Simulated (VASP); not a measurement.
# Fe: single point with LDA

The system is Fe.

```xyz
1
Lattice="-1.3749 1.3749 1.3749 1.3749 -1.3749 1.3749 1.3749 1.3749 -1.3749" Properties=species:S:1:pos:R:3 pbc="T T T"
Fe    0.0000    0.0000    0.0000
```

* Program: VASP 6.6.1
* Task: single point
* Functional: LDA
* Potentials or basis: VASP PAW LDA potentials, release 64 (Fe)
* Cutoff: 520 eV
* k mesh: 22 × 22 × 22
* Occupations: gaussian, width 0.05 eV
* Spin: no spin polarisation

- Pressure: -16.8 GPa
- Band gap on the k mesh: zero (bands 4 and 5 overlap by 2.16 eV)

Levels at points of the mesh, in eV from the Fermi level:
```
           k point  band 2  band 3  band 4  band 5  band 6  band 7
(0.00, 0.00, 0.00)   -1.82   -1.82   -1.82   -0.07   -0.07   25.82
(0.50, 0.00, 0.00)   -3.14   -0.08    0.19    0.56    1.40    8.68
(0.50, 0.50, 0.50)   -4.74    1.07    1.07    1.07   10.64   10.64
```

Wall time 16 s on 1 thread of AMD EPYC 9R45 (Zen 5) (shared host), peak memory 0.11 GiB.

Caveat: the cell stands under tension; the run has no spin polarisation. Spin polarisation is off, so any magnetic state and its effect on volume and gap are missing.
